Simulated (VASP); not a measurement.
# Si (P6_3/mmc) in VASP: a series of runs

Runs on Si. Level: PBE. Tasks: single point, relaxation of cell and atoms.

Program: VASP 6.6.1. These are calculated values, not measurements. Logs are shortened: lines on timing, memory, paths and dates and some standing lists are left out, and cuts for length are marked.

### Step 1. The cell of the first run

It takes space group P6_3/mmc (No. 194, hexagonal). Conventional cell: a = 3.851 Å, b = 3.851 Å, c = 6.365 Å, α = 90.00°, β = 90.00°, γ = 120.00°. Within 3.1 Å of Si (site symmetry 3m) lie 4 Si at 2.36 to 2.38 Å.

This isn't the form of Si at room conditions, which is diamond.

### Step 2. Single point, PBE

INCAR

```
SYSTEM = Si
PREC     = Accurate       ! precision mode
ENCUT    = 520            ! plane-wave cutoff, eV
EDIFF    = 1E-6           ! SCF threshold, eV
ISMEAR   = 0              ! smearing method
SIGMA    = 0.02           ! smearing width, eV
LREAL    = .False.        ! projectors in reciprocal space
LASPH    = .True.         ! aspherical terms in the spheres
NELM     = 60             ! most SCF steps
ALGO     = Normal         ! electronic algorithm
ISIF     = 2              ! what is computed and relaxed
LWAVE    = .False.        ! write WAVECAR
LCHARG   = .True.         ! write CHGCAR
GGA      = PE             ! functional
LELF     = .True.         ! ELF
LVHAR    = .True.       
NBANDS   = 16             ! bands
```

KPOINTS

```
regular mesh
0
Gamma
  12 12 6
  0 0 0
```

POSCAR

```
Si
1.0
    3.8512806395      0.0000000000      0.0000000000
   -1.9256403198      3.3353068709      0.0000000000
    0.0000000000      0.0000000000      6.3650227019
Si
4
Direct
    0.3333333333      0.6666666667      0.0629309399
    0.6666666667      0.3333333333      0.5629309399
    0.3333333333      0.6666666667      0.4370690601
    0.6666666667      0.3333333333      0.9370690601
```

Potentials or basis: VASP PAW PBE potentials, release 64 (Si).

Started as:

```
cat potpaw_PBE.64/Si/POTCAR > POTCAR
mpirun -np 1 vasp_std > vasp.out
```

OUTCAR:

```text
SYSTEM = Si
   PREC = Accurate
   ENCUT = 520
   EDIFF = 1E-6
   ISMEAR = 0
   LREAL = .False.
   LASPH = .True.
   NELM = 60
   ISIF = 2
   GGA = PE

 ion  position               nearest neighbor table
   1  0.333  0.667  0.063-   4 2.36   4 2.36   4 2.36   3 2.38
   2  0.667  0.333  0.563-   3 2.36   3 2.36   3 2.36   4 2.38
   3  0.333  0.667  0.437-   2 2.36   2 2.36   2 2.36   1 2.38
   4  0.667  0.333  0.937-   1 2.36   1 2.36   1 2.36   2 2.38

  LATTYP: Found a hexagonal cell.
 ALAT       =     3.8512806395
 C/A-ratio  =     1.6527029053

  Lattice vectors:

 A1 = (   3.8512806395,   0.0000000000,   0.0000000000)
 A2 = (  -1.9256403198,   3.3353068709,   0.0000000000)
 A3 = (   0.0000000000,   0.0000000000,   6.3650227019)

Analysis of symmetry for initial positions (statically):
=====================================================================
 Subroutine PRICEL returns:
 Original cell was already a primitive cell.

 Routine SETGRP: Setting up the symmetry group for a
 hexagonal supercell.

 Subroutine GETGRP returns: Found 24 space group operations
 (whereof 12 operations were pure point group operations)
 out of a pool of 24 trial point group operations.

The static configuration has the point symmetry D_3d.
 The point group associated with its full space group is D_6h.

Analysis of symmetry for dynamics (positions and initial velocities):
=====================================================================
 Subroutine PRICEL returns:
 Original cell was already a primitive cell.

 Routine SETGRP: Setting up the symmetry group for a
 hexagonal supercell.

 Subroutine GETGRP returns: Found 24 space group operations
 (whereof 12 operations were pure point group operations)
 out of a pool of 24 trial point group operations.

The dynamic configuration has the point symmetry D_3d.
 The point group associated with its full space group is D_6h.

 Subroutine INISYM returns: Found 24 space group operations
 (whereof 12 operations are pure point group operations),
 and found     1 'primitive' translations

----------------------------------------------------------------------------------------

                                     Primitive cell

  volume of cell :      81.7600

  direct lattice vectors                    reciprocal lattice vectors
     3.851280640  0.000000000  0.000000000     0.259653890  0.149911243  0.000000000
    -1.925640320  3.335306871  0.000000000     0.000000000  0.299822487  0.000000000
     0.000000000  0.000000000  6.365022702     0.000000000  0.000000000  0.157108631

  length of vectors
     3.851280640  3.851280640  6.365022702     0.299822487  0.299822487  0.157108631

  position of ions in fractional coordinates (direct lattice)
     0.333333333  0.666666667  0.062930940
     0.666666667  0.333333333  0.562930940
     0.333333333  0.666666667  0.437069060
     0.666666667  0.333333333  0.937069060

  ion indices of the primitive-cell ions
   primitive index   ion index
                 1           1
                 2           2
                 3           3
                 4           4

----------------------------------------------------------------------------------------

 KPOINTS: regular mesh

Automatic generation of k-mesh.
 Grid dimensions read from file:
 generate k-points for:   12   12    6

 Generating k-lattice:

  Cartesian coordinates                     Fractional coordinates (reciprocal lattice)
     0.021637824  0.012492604  0.000000000     0.083333333 -0.000000000  0.000000000
     0.000000000  0.024985207  0.000000000     0.000000000  0.083333333  0.000000000
     0.000000000  0.000000000  0.026184772     0.000000000  0.000000000  0.166666667

  Length of vectors
     0.024985207  0.024985207  0.026184772

  Shift w.r.t. Gamma in fractional coordinates (k-lattice)
     0.000000000  0.000000000  0.000000000

 Subroutine IBZKPT returns following result:
 ===========================================

 Found     76 irreducible k-points:

 Following reciprocal coordinates:
            Coordinates               Weight
  0.000000  0.000000  0.000000      1.000000
  0.083333 -0.000000  0.000000      6.000000
  0.166667 -0.000000  0.000000      6.000000
  0.250000 -0.000000  0.000000      6.000000
  0.333333 -0.000000  0.000000      6.000000
  0.416667  0.000000  0.000000      6.000000
[... 16 lines left out ...]
  0.250000 -0.000000  0.166667     12.000000
  0.333333 -0.000000  0.166667     12.000000
 [... further k-points ...]
   k-points           NKPTS =     76   k-points in BZ     NKDIM =     76   number of bands    NBANDS=     16
   number of dos      NEDOS =    301   number of ions     NIONS =      4
   total plane-waves  NPLWV =  43200
   dimension x,y,z NGX =    30 NGY =   30 NGZ =   48
   dimension x,y,z NGXF=    60 NGYF=   60 NGZF=   96
   ions per type =               4
   NGX,Y,Z   is equivalent  to a cutoff of  12.95, 12.95, 12.54 a.u.
   NGXF,Y,Z  is equivalent  to a cutoff of  25.90, 25.90, 25.07 a.u.
 SYSTEM =  Si
   PREC   = accura    normal or accurate (medium, high low for compatibility)
   ISTART =      0    job   : 0-new  1-cont  2-samecut
   ICHARG =      2    charge: 1-file 2-atom 10-const
   ISPIN  =      1    spin polarized calculation?
   LNONCOLLINEAR =      F non collinear calculations
   LSORBIT =      F    spin-orbit coupling
   LASPH  =      T    aspherical Exc in radial PAW
   ENCUT  =  520.0 eV  38.22 Ry    6.18 a.u.   7.16  7.16 11.83*2*pi/ulx,y,z
   NELM   =     60;   NELMIN=  2; NELMDL= -5     # of ELM steps
   EDIFF  = 0.1E-05   stopping-criterion for ELM
   LREAL  =      F    real-space projection
   EDIFFG = 0.1E-04   stopping-criterion for IOM
   NSW    =      0    number of steps for IOM
   IBRION =     -1    ionic relax: 0-MD 1-quasi-New 2-CG
   NFREE  =      0    steps in history (QN), initial steepest desc. (CG)
   ISIF   =      2    stress and relaxation
   ISYM   =      2    0-nonsym 1-usesym 2-fastsym
   POTIM  = 0.5000    time-step for ionic-motion
   TEBEG  =    0.0;   TEEND  =   0.0 temperature during run
   PSTRESS=    0.0 pullay stress
   NELECT =      16.0000    total number of electrons
   NUPDOWN=      -1.0000    fix difference up-down
   EMIN   =  10.00;   EMAX   =-10.00  energy-range for DOS
   EFERMI =   0.00;   METHOD = LEGACY
   ISMEAR =     0;   SIGMA  =   0.02  broadening in eV -4-tet -1-fermi 0-gaus
   EFERMI_NEDOS =   21; number of points for ismear=-14 and -15
   IALGO  =     38    algorithm
   IMIX   =      4    mixing-type and parameters
     AMIX     =   0.40;   BMIX     =  1.00
     AMIX_MAG =   1.60;   BMIX_MAG =  1.00
  volume/ion in A,a.u.               =      20.44       137.94
  Fermi-wavevector in a.u.,A,eV,Ry     =   0.950461  1.796112 12.291190  0.903377
  Thomas-Fermi vector in A             =   2.078840
   LORBIT       =      0    0 simple, 1 ext, 2 COOP (PROOUT), +10 PAW based schemes
   GGA     = PE    functional components
   LHFCALC =     F    Hartree Fock is set to
   AEXX    =    0.0000 exact exchange contribution
   IVDW    =     0    specifies the selected vdW correction
   LEPSILON=     F    determine dielectric tensor
   LRPA    =     F    only Hartree local field effects (RPA)
 non-spin polarized calculation
 Gauss-broadening in eV      SIGMA  =   0.02
  energy-cutoff  :      520.00
  volume of cell :       81.76
 maximum number of plane-waves:      2220
 NGX is ok and might be reduce to    30

 number of electron      16.0000001 magnetization

 Free energy of the ion-electron system (eV)
  ---------------------------------------------------
  ext. energy  EPLUGINS =         0.00000000
  ---------------------------------------------------
  free energy    TOTEN  =       -21.65521802 eV

  energy without entropy =      -21.65521802  energy(sigma->0) =      -21.65521802

 E-fermi :   5.9990     XC(G=0):  -9.3236

 val. band max:        5.8625881924   @ k =   0.0000   0.0000   0.0000
 cond. band min:       6.3158170955   @ k =   0.5000  -0.0000   0.0000
 fundamental gap:      0.4532289031
 Fermi energy:         5.9990105528

 k-point     1 :       0.0000    0.0000    0.0000
  band No.  band energies     occupation
      1      -6.2122      2.00000
      2      -3.9680      2.00000
      3      -1.2634      2.00000
      4       4.3705      2.00000
      5       4.3705      2.00000
      6       5.5277      2.00000
[... 8 lines left out ...]
     15      10.0209      0.00000
     16      11.8069      0.00000

 k-point     2 :       0.0833   -0.0000    0.0000
  band No.  band energies     occupation
      1      -6.1324      2.00000
      2      -3.8864      2.00000
      3      -1.2224      2.00000
      4       3.6881      2.00000
      5       4.2044      2.00000
      6       5.2352      2.00000
[... 8 lines left out ...]
     15      10.3270      0.00000
     16      11.3067      0.00000

 k-point     3 :       0.1667   -0.0000    0.0000
  band No.  band energies     occupation
      1      -5.8951      2.00000
      2      -3.6434      2.00000
      3      -1.1274      2.00000
      4       2.5218      2.00000
      5       3.8349      2.00000
      6       4.0124      2.00000
[... 8 lines left out ...]
     15      11.1347      0.00000
     16      11.4529      0.00000

 k-point     4 :       0.2500   -0.0000    0.0000
  band No.  band energies     occupation
      1      -5.5080      2.00000
      2      -3.2454      2.00000
      3      -1.1050      2.00000
      4       1.5159      2.00000
      5       2.7129      2.00000
      6       3.4446      2.00000
[... 8 lines left out ...]
     15      11.9274      0.00000
     16      12.2673      0.00000
[... 324 lines left out ...]
 k-point    22 :       0.1667   -0.0000    0.1667
  band No.  band energies     occupation
      1      -5.8069      2.00000
      2      -3.9651      2.00000
      3      -0.6582      2.00000
      4       2.6180      2.00000
      5       3.6021      2.00000
      6       3.9061      2.00000
[... 8 lines left out ...]
     15      11.0244      0.00000
     16      11.3793      0.00000

 k-point    23 :       0.2500   -0.0000    0.1667
  band No.  band energies     occupation
      1      -5.4204      2.00000
      2      -3.5791      2.00000
      3      -0.6813      2.00000
      4       1.6673      2.00000
      5       2.3869      2.00000
      6       3.5169      2.00000
[... 8 lines left out ...]
     15      11.9435      0.00000
     16      12.1732      0.00000

 k-point    24 :       0.3333   -0.0000    0.1667
  band No.  band energies     occupation
      1      -4.9049      2.00000
      2      -3.0745      2.00000
      3      -1.1011      2.00000
      4       1.1833      2.00000
      5       1.3408      2.00000
      6       3.2020      2.00000
[... 8 lines left out ...]
     15      12.9682      0.00000
     16      12.9882      0.00000

 [... further k-points ...]

------------------------ aborting loop because EDIFF is reached ----------------------------------------

  FORCE on cell =-STRESS in cart. coord.  units (eV):
  Direction    XX          YY          ZZ          XY          YZ          ZX
  --------------------------------------------------------------------------------------
  -------------------------------------------------------------------------------------
  Total       -0.0342464     -0.0342464     -0.0338518      0.0000000      0.0000000     -0.0000000
  in kB       -0.6710961     -0.6710961     -0.6633636      0.0000000      0.0000000     -0.0000000
  external PRESSURE =      -0.6685186 kB  Pullay stress =       0.0000000 kB

 VOLUME and BASIS-vectors are now :
 -----------------------------------------------------------------------------
  energy-cutoff  :      520.00
  volume of cell :       81.76
      direct lattice vectors                 reciprocal lattice vectors
     3.851280640  0.000000000  0.000000000     0.259653890  0.149911243  0.000000000
    -1.925640320  3.335306871  0.000000000     0.000000000  0.299822487  0.000000000
     0.000000000  0.000000000  6.365022702     0.000000000  0.000000000  0.157108631

 POSITION                                       TOTAL-FORCE (eV/Angst)
 -----------------------------------------------------------------------------------
     -0.00000      2.22354      0.40056        -0.000000     -0.000000      0.000311
      1.92564      1.11177      3.58307        -0.000000      0.000000      0.000311
     -0.00000      2.22354      2.78195         0.000000     -0.000000     -0.000311
      1.92564      1.11177      5.96447         0.000000      0.000000     -0.000311
 -----------------------------------------------------------------------------------
    total drift:                               -0.000000      0.000000     -0.000000

  FREE ENERGIE OF THE ION-ELECTRON SYSTEM (eV)
  ---------------------------------------------------
  free  energy   TOTEN  =       -21.6552180153 eV

  energy  without entropy=      -21.6552180153  energy(sigma->0) =      -21.65521802
```

It took 35 s on 1 thread of Intel Xeon 6975P-C (Granite Rapids), shared host; peak memory 0.22 GiB.

Results:

```
Free energy            : -21.6552 eV
Pressure               : -0.1 GPa
Band gap on the k mesh : 0.45 eV (least direct gap 0.99 eV)
```

A k mesh can miss the band edges.

### Step 3. Single point, PBE

INCAR

```
ALGO = Normal
EDIFF = 1E-6
ENCUT = 520
GGA = PE
ISIF = 2
ISMEAR = 0
LASPH = T
LCHARG = F
LREAL = F
LWAVE = F
NBANDS = 16
NELM = 100
PREC = Accurate
SIGMA = 0.01
```

KPOINTS

```
k-points
0
Gamma
  12 12 6
```

POSCAR

```
Si
1.0
    3.8512434421      0.0000000000      0.0000000000
   -1.9256217211      3.3352746570      0.0000000000
    0.0000000000      0.0000000000      6.3658255858
Si
4
Direct
    0.3333333333      0.6666666667      0.0629474414
    0.6666666667      0.3333333333      0.5629474414
    0.3333333333      0.6666666667      0.4370525586
    0.6666666667      0.3333333333      0.9370525586
```

Potentials or basis: VASP PAW PBE potentials, release 64 (Si).

Started as:

```
cat potpaw_PBE.64/Si/POTCAR > POTCAR
mpirun -np 1 vasp_std > vasp.out
```

Wall time 34 s (1 thread of Intel Xeon 6975P-C (Granite Rapids), shared host); peak memory 0.22 GiB.

It converged, with:

```
Free energy            : -21.6552 eV
Pressure               : -0.1 GPa
Band gap on the k mesh : 0.45 eV (least direct gap 0.99 eV)
```

Levels at points of the mesh, in eV from the valence-band top:
| k point | band 6 | band 7 | band 8 | band 9 | band 10 | band 11 |
| --- | --- | --- | --- | --- | --- | --- |
| (0.00, 0.00, 0.00) | -0.34 | 0.00 | 0.00 | 0.99 | 2.02 | 2.02 |
| (0.50, 0.00, 0.00) | -3.00 | -2.92 | -1.42 | 0.45 | 2.33 | 3.02 |
| (0.00, 0.00, 0.50) | -0.91 | -0.91 | -0.91 | 1.77 | 1.77 | 2.99 |
| (0.50, 0.00, 0.50) | -2.41 | -2.38 | -2.38 | 0.92 | 0.92 | 1.70 |

(Part 1 of 2 ends here.)
